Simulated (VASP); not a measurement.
# LiLu5 in VASP: single point with PBE

Aim: the single point of LiLu5 with PBE.

Program: VASP 6.6.1. These are calculated values, not measurements. Logs are shortened: lines on timing, memory, paths and dates and some standing lists are left out, and cuts for length are marked.

## 1. The cell of the first run

The cell holds a slab with vacuum, 6 atoms: a = 3.507 Å, b = 3.507 Å, c = 29.923 Å, α = 90.00°, β = 90.00°, γ = 120.00°.

## 2. Single point, PBE

File INCAR:

```
ALGO     = Normal         # electronic algorithm
AMIX     = 0.1          
AMIX_MAG = 0.4          
BMIX     = 1E-4         
BMIX_MAG = 1E-4         
DIPOL    = 0.5 0.5 0.512
EDIFF    = 1E-6           # SCF threshold, eV
ENCUT    = 800            # plane-wave cutoff, eV
GGA      = PE             # functional
GGA_COMPAT= False        
IDIPOL   = 3            
ISIF     = 2              # what is computed and relaxed
ISMEAR   = 0              # smearing method
KPAR     = 4            
LASPH    = True           # aspherical terms in the spheres
LCHARG   = True           # write CHGCAR
LDIPOL   = True         
LREAL    = False          # projectors in reciprocal space
LVACPOTAV= True         
LVHAR    = True         
LWAVE    = False          # write WAVECAR
NBANDS   = 73             # bands
NELM     = 300            # most SCF steps
NELMDL   = -8           
PREC     = Accurate       # precision mode
SIGMA    = 0.1            # smearing width, eV
```

File KPOINTS:

```
k-points
0
Gamma
  9 9 1
```

File POSCAR:

```
LiLu5
1.0
    3.5066864052      0.0000000000      0.0000000000
   -1.7533432026      3.0368795100      0.0000000000
    0.0000000000      0.0000000000     29.9232463921
Lu Li
5 1
Direct
    0.3333333333      0.6666666667      0.2840600879
    0.6666666667      0.3333333333      0.3753206270
    0.3333333333      0.6666666667      0.4674403545
    0.6666666667      0.3333333333      0.5584551346
    0.3333333333      0.6666666667      0.6487479894
    0.0000000000      0.0000000000      0.7350574696
```

Potentials or basis: VASP PAW PBE potentials, release 64 (Lu, Li_sv).

Run with:

```console
cat potpaw_PBE.64/Lu/POTCAR potpaw_PBE.64/Li_sv/POTCAR > POTCAR
mpirun -np 4 vasp_std > vasp.out
```

OUTCAR:

```text
AMIX = 0.1
   AMIX_MAG = 0.4
   EDIFF = 1E-6
   ENCUT = 800
   GGA = PE
   ISIF = 2
   ISMEAR = 0
   LASPH = True
   LREAL = False
   NELM = 300
   NELMDL = -8
   PREC = Accurate

 ion  position               nearest neighbor table
   1  0.333  0.667  0.284-   2 3.40   2 3.40   2 3.40
   2  0.667  0.333  0.375-   1 3.40   1 3.40   1 3.40   3 3.42   3 3.42   3 3.42
   3  0.333  0.667  0.467-   4 3.39   4 3.39   4 3.39   2 3.42   2 3.42   2 3.42
   4  0.667  0.333  0.558-   5 3.38   5 3.38   5 3.38   3 3.39   3 3.39   3 3.39
   5  0.333  0.667  0.649-   4 3.38   4 3.38   4 3.38
   6  0.000  0.000  0.735-

  LATTYP: Found a hexagonal cell.
 ALAT       =     3.5066864052
 C/A-ratio  =     8.5331971367

  Lattice vectors:

 A1 = (   3.5066864052,   0.0000000000,   0.0000000000)
 A2 = (  -1.7533432026,   3.0368795100,   0.0000000000)
 A3 = (   0.0000000000,   0.0000000000,  29.9232463921)

Analysis of symmetry for initial positions (statically):
=====================================================================
 Subroutine PRICEL returns:
 Original cell was already a primitive cell.

 Routine SETGRP: Setting up the symmetry group for a
 hexagonal supercell.

 Subroutine GETGRP returns: Found  6 space group operations
 (whereof  6 operations were pure point group operations)
 out of a pool of 24 trial point group operations.

The static configuration has the point symmetry C_3v.

Analysis of symmetry for dynamics (positions and initial velocities):
=====================================================================
 Subroutine PRICEL returns:
 Original cell was already a primitive cell.

 Routine SETGRP: Setting up the symmetry group for a
 hexagonal supercell.

 Subroutine GETGRP returns: Found  6 space group operations
 (whereof  6 operations were pure point group operations)
 out of a pool of 24 trial point group operations.

The dynamic configuration has the point symmetry C_3v.

 Subroutine INISYM returns: Found  6 space group operations
 (whereof  6 operations are pure point group operations),
 and found     1 'primitive' translations

----------------------------------------------------------------------------------------

                                     Primitive cell

  volume of cell :     318.6641

[... 86 lines left out ...]
   NSW    =      0    number of steps for IOM
   IBRION =     -1    ionic relax: 0-MD 1-quasi-New 2-CG
   NFREE  =      0    steps in history (QN), initial steepest desc. (CG)
   ISIF   =      2    stress and relaxation
   ISYM   =      2    0-nonsym 1-usesym 2-fastsym
   POTIM  = 0.5000    time-step for ionic-motion
   TEBEG  =    0.0;   TEEND  =   0.0 temperature during run
   PSTRESS=    0.0 pullay stress
   NELECT =     128.0000    total number of electrons
   NUPDOWN=      -1.0000    fix difference up-down
   EMIN   =  10.00;   EMAX   =-10.00  energy-range for DOS
   EFERMI =   0.00;   METHOD = LEGACY
   ISMEAR =     0;   SIGMA  =   0.10  broadening in eV -4-tet -1-fermi 0-gaus
   EFERMI_NEDOS =   21; number of points for ismear=-14 and -15
   IALGO  =     38    algorithm
   IMIX   =      4    mixing-type and parameters
     AMIX     =   0.10;   BMIX     =  0.00
     AMIX_MAG =   0.40;   BMIX_MAG =  0.00
  volume/ion in A,a.u.               =      53.11       358.41
  Fermi-wavevector in a.u.,A,eV,Ry     =   1.207908  2.282615 19.851459  1.459041
  Thomas-Fermi vector in A             =   2.343531
   LORBIT       =      0    0 simple, 1 ext, 2 COOP (PROOUT), +10 PAW based schemes
   GGA     = PE    functional components
   LHFCALC =     F    Hartree Fock is set to
   AEXX    =    0.0000 exact exchange contribution
   IVDW    =     0    specifies the selected vdW correction
   LEPSILON=     F    determine dielectric tensor
   LRPA    =     F    only Hartree local field effects (RPA)
 non-spin polarized calculation
 Gauss-broadening in eV      SIGMA  =   0.10
  energy-cutoff  :      800.00
  volume of cell :      318.66
 maximum number of plane-waves:     16412
   NGX = 17   NGY = 17   NGZ =139

 dipolmoment           0.000000      0.000000      0.037645 electrons x Angstroem

 number of electron     128.0000001 magnetization

 dipolmoment           0.000000      0.000000     -0.042988 electrons x Angstroem

 Free energy of the ion-electron system (eV)
  ---------------------------------------------------
  ext. energy  EPLUGINS =         0.00000000
  ---------------------------------------------------
  free energy    TOTEN  =       -23.34031174 eV

  energy without entropy =      -23.27915277  energy(sigma->0) =      -23.30973225

 E-fermi :  -0.2598     XC(G=0):  -5.9760

 val. band max:       -0.2732936466   @ k =   0.3333   0.1111   0.0000
 cond. band min:      -0.2431916710   @ k =   0.2222   0.1111   0.0000
 fundamental gap:      0.0301019756
 Fermi energy:        -0.2598003997

 k-point     1 :       0.0000    0.0000    0.0000
  band No.  band energies     occupation
      1     -57.0014      2.00000
      2     -56.6964      2.00000
      3     -56.4573      2.00000
      4     -56.3612      2.00000
      5     -56.3332      2.00000
      6     -47.3153      2.00000
[... 901 lines left out ...]
     72       0.8609      0.00000
     73       1.3757      0.00000

------------------------ aborting loop because EDIFF is reached ----------------------------------------

  FORCE on cell =-STRESS in cart. coord.  units (eV):
  Direction    XX          YY          ZZ          XY          YZ          ZX
  --------------------------------------------------------------------------------------
  -------------------------------------------------------------------------------------
  Total       -1.0926030     -1.0926030      0.0474756      0.0000000      0.0000000      0.0000000
  in kB       -5.4933815     -5.4933815      0.2386977      0.0000000      0.0000000      0.0000000
  external PRESSURE =      -3.5826884 kB  Pullay stress =       0.0000000 kB

 VOLUME and BASIS-vectors are now :
 -----------------------------------------------------------------------------
  energy-cutoff  :      800.00
  volume of cell :      318.66
      direct lattice vectors                 reciprocal lattice vectors
     3.506686405  0.000000000  0.000000000     0.285169497  0.164642686  0.000000000
    -1.753343203  3.036879510  0.000000000     0.000000000  0.329285372  0.000000000
     0.000000000  0.000000000 29.923246392     0.000000000  0.000000000  0.033418834

 POSITION                                       TOTAL-FORCE (eV/Angst)
 -----------------------------------------------------------------------------------
     -0.00000      2.02459      8.50000        -0.000000     -0.000000      0.071044
      1.75334      1.01229     11.23081        -0.000000      0.000000     -0.083082
     -0.00000      2.02459     13.98733         0.000000     -0.000000     -0.001125
      1.75334      1.01229     16.71079         0.000000     -0.000000     -0.004894
     -0.00000      2.02459     19.41265         0.000000     -0.000000      0.016169
      0.00000      0.00000     21.99531         0.000000     -0.000000      0.001887
 -----------------------------------------------------------------------------------
    total drift:                                0.000000     -0.000000     -0.000453

  FREE ENERGIE OF THE ION-ELECTRON SYSTEM (eV)
  ---------------------------------------------------
  free  energy   TOTEN  =       -23.3403117357 eV

  energy  without entropy=      -23.2791527677  energy(sigma->0) =      -23.30973225

 vacuum level on the upper side and lower side of the slab         2.379         3.110
```

OSZICAR:

```text
N       E                     dE             d eps       ncg     rms          rms(c)
DAV:   1     0.251163793312E+04    0.25116E+04   -0.49127E+04  2376   0.677E+03
DAV:   2     0.517129908733E+03   -0.19945E+04   -0.19013E+04  2432   0.183E+03
DAV:   3     0.520748399982E+02   -0.46506E+03   -0.45326E+03  1896   0.447E+02
[... 21 lines left out ...]
DAV:  25    -0.233403368044E+02   -0.61128E-04   -0.52334E-04  2503   0.215E-01    0.343E-02
DAV:  26    -0.233403133824E+02    0.23422E-04   -0.21684E-04  2311   0.148E-01    0.190E-02
DAV:  27    -0.233403165131E+02   -0.31307E-05   -0.51836E-05  2566   0.629E-02    0.179E-02
DAV:  28    -0.233403123411E+02    0.41720E-05   -0.33568E-05  2508   0.618E-02    0.900E-03
DAV:  29    -0.233403112372E+02    0.11039E-05   -0.22900E-05  2175   0.294E-02    0.538E-03
DAV:  30    -0.233403117357E+02   -0.49850E-06   -0.41199E-06  1581   0.222E-02
   1 F= -.23340312E+02 E0= -.23309732E+02  d E =-.611590E-01
```

It took 10 min on 4 MPI ranks of Intel Xeon Platinum 8259CL at 2.50GHz (Skylake/Cascade Lake), shared host; peak memory 0.87 GiB.

Results:

```yaml
Free_energy: -23.3403 eV
Largest_force: 0.083 eV/Å
Band_gap_on_the_k_mesh: zero (bands 64 and 65 overlap by 0.76 eV)
```

Forces on the atoms (eV/Å):
```
Lu   0.000  0.000  0.071
Lu   0.000  0.000 -0.083
Lu   0.000  0.000 -0.001
Lu   0.000  0.000 -0.005
Lu   0.000  0.000  0.016
Li   0.000  0.000  0.002
```

Caveat: spin-orbit coupling is left out, which moves the levels of the heavy elements.

The gap in the log of VASP goes by the Fermi energy; the results here count the filled bands.